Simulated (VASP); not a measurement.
The system is Al2InN3.

```
Al In N
1.0
     3.35000    0.00000    0.00000
    -1.67500    2.90119    0.00000
     0.00000    0.00000    8.20000
Al In N
2 1 3
Direct
  0.33333 0.66667 0.00000
  0.66667 0.33333 0.33330
  0.00000 0.00000 0.66670
  0.00000 0.00000 0.91670
  0.33333 0.66667 0.25000
  0.66667 0.33333 0.58330
```

| Item | Value |
| --- | --- |
| Program | VASP 6.6.1 |
| Task | relaxation of cell and atoms |
| Functional | PBE |
| Potentials or basis | VASP PAW PBE potentials, release 64 (Al, In_d, N) |
| Cutoff | 600 eV |
| k mesh | 4 × 4 × 2 |
| Occupations | gaussian, width 0.15 eV |
| Spin | no spin polarisation |

At the start: pressure -6.7 GPa; volume 13.28 Å³/atom.

Where does the relaxation end?

Over 8 steps the energy falls by 154.5 meV/atom and the volume is 12.35 Å³/atom (-7.0 %); space group P3m1 (No. 156, to 0.1 Å) before and after.

The path:
| step | energy change (eV) | largest force (eV/Å) | pressure (GPa) | volume (Å³) |
| --- | --- | --- | --- | --- |
| 1 | 0.0000 | 3.3469 | -6.71 | 79.70 |
| 2 | -0.7281 | 1.8247 | 2.94 | 73.45 |
| 3 | -0.7283 | 1.8801 | 3.17 | 73.35 |
| 4 | -0.9161 | 0.3867 | -0.42 | 74.21 |
| 5 | -0.9166 | 0.3686 | -0.28 | 74.17 |
| 6 | -0.9221 | 0.3491 | 0.30 | 73.98 |
| 7 | -0.9249 | 0.1670 | 0.07 | 74.05 |
| 8 | -0.9268 | 0.0755 | -0.02 | 74.08 |

Final structure:
```yaml
crystal:
  lattice:
    - [3.25629, 0.00000, 0.00000]
    - [-1.62814, 2.82003, 0.00000]
    - [0.00000, 0.00000, 8.06697]
  atoms:
    - { symbol: Al, position: [0.33333, 0.66667, 0.01328] }
    - { symbol: Al, position: [0.66667, 0.33333, 0.32287] }
    - { symbol: In, position: [0.00000, 0.00000, 0.66904] }
    - { symbol: N, position: [0.00000, 0.00000, 0.94226] }
    - { symbol: N, position: [0.33333, 0.66667, 0.24862] }
    - { symbol: N, position: [0.66667, 0.33333, 0.55393] }
```

Caveat: the k points lie up to 0.56 Å⁻¹ apart in the final cell; the relaxation stopped at a loose force limit of 0.08 eV/Å, so its end isn't a converged minimum.

Cost: the PBE cell relaxation behind this (6 atoms in its input) needed 3 min of wall time on one MPI rank of Intel Xeon 8481C. Command: `mpirun -np 1 vasp_std > vasp.out`. The host was shared with other jobs.
